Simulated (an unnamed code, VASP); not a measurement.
Given: the input of a run of the unnamed code on CuO.

The input input.yaml:

```yaml
crystal:
  lattice:
    - [2.3755041962, -1.7359473225, 0.0]
    - [2.3755041962, 1.7359473225, 0.0]
    - [-0.8718787375, 0.0, 5.1260155593]
  atoms:
    - { symbol: Cu, position: [0.4968, 0.0032, 0.5] }
    - { symbol: Cu, position: [0.0032, 0.4968, 0.0] }
    - { symbol: O, position: [0.4056, 0.5714, 0.7537] }
    - { symbol: O, position: [0.5714, 0.4056, 0.2537] }
hamiltonian:
  xc: r2scan
  pseudopotentials: { kind: paw }
kpoints:
  mp_grid: { grid: [10, 10, 5] }
scf:
  occupations: { method: fermi_dirac, width: 0.05 }
output:
  forces: true
  stress: true
  eigenvalues: true
```

Potentials or basis: unnamed-code PAW.

Command:

```console
$ dft run input.yaml --threads 2 --pin off --max-ram 5632MiB --backend cpu --events-out ev --progress --plain --runs-dir out
```

Q: Translate it to VASP 6.6.1. Potentials there: VASP PAW PBE potentials, release 64 (Cu_sv_GW, O).

A: As run (the cutoff follows the program's own potentials):

POSCAR

```
CuO
1.0
    2.3755041962     -1.7359473225      0.0000000000
    2.3755041962      1.7359473225      0.0000000000
   -0.8718787375      0.0000000000      5.1260155593
Cu O
2 2
Direct
    0.4968000000      0.0032000000      0.5000000000
    0.0032000000      0.4968000000      0.0000000000
    0.4056000000      0.5714000000      0.7537000000
    0.5714000000      0.4056000000      0.2537000000
```

The input INCAR.step1:

```
  PREC = Accurate
  ENCUT = 900
  ISMEAR = -1
  SIGMA = 0.05
  LREAL = False
  LASPH = True
  NELM = 120
  NBANDS = 33
  GGA = PE
  ALGO = Normal
  EDIFF = 1E-5
  LWAVE = True
  LCHARG = False
  GGA_COMPAT = False
```

Contents of INCAR.step2:

```
  PREC = Accurate
  ENCUT = 900
  EDIFF = 1E-6
  ISMEAR = -1
  SIGMA = 0.05
  LREAL = False
  LASPH = True
  NELM = 120
  ALGO = Normal
  ISIF = 2
  LWAVE = False
  LCHARG = False
  METAGGA = R2SCAN
  LMIXTAU = True
  NBANDS = 33
  ISTART = 1
  GGA_COMPAT = False
```

The input KPOINTS:

```
regular mesh
0
Gamma
  10 10 5
```

Potentials or basis: VASP PAW PBE potentials, release 64 (Cu_sv_GW, O).

Command:

```bash
$ cat potpaw_PBE.64/Cu_sv_GW/POTCAR potpaw_PBE.64/O/POTCAR > POTCAR
$ cp INCAR.step1 INCAR
$ mpirun -np 1 vasp_std > vasp.out
$ cp INCAR.step2 INCAR
$ mpirun -np 1 vasp_std > vasp.out
```

Both were run:

|  | VASP | unnamed code | unnamed code less VASP |
| --- | --- | --- | --- |
| gap on the k mesh at the Fermi level (eV) | none | none | - |
| pressure (GPa) | -8.1 | -7.8 | +0.31 |
| traceless stress, the component that is largest in VASP (GPa) | 3.06 | 3.02 | -0.034 |
| rms of the force components (eV/Å) | 0.394 | 0.387 | -0.0070 |

VASP's potentials were made for PBE, not for r2SCAN. Atom by atom the forces differ by 0.010 eV/Å (rms over components). A gap of «none» marks a metal or a gap that the smearing closes.

How long it took:

|  | unnamed code | VASP |
| --- | --- | --- |
| wall time | 16 s | not given |
| run on | 2 threads | 1 core |
| processor | Arm Neoverse V2 | AMD EPYC 9R45 (Zen 5) |
| launch command | `dft run input.yaml --threads 2 --pin off --max-ram 5632MiB --backend cpu --events-out ev --progress --plain --runs-dir out` | `mpirun -np 1 vasp_std > vasp.out` |

Each run was timed once on a shared host, so it is rough. A run may also have computed things that aren't shown. The unnamed code was a development build. These times show the scale of the cost.
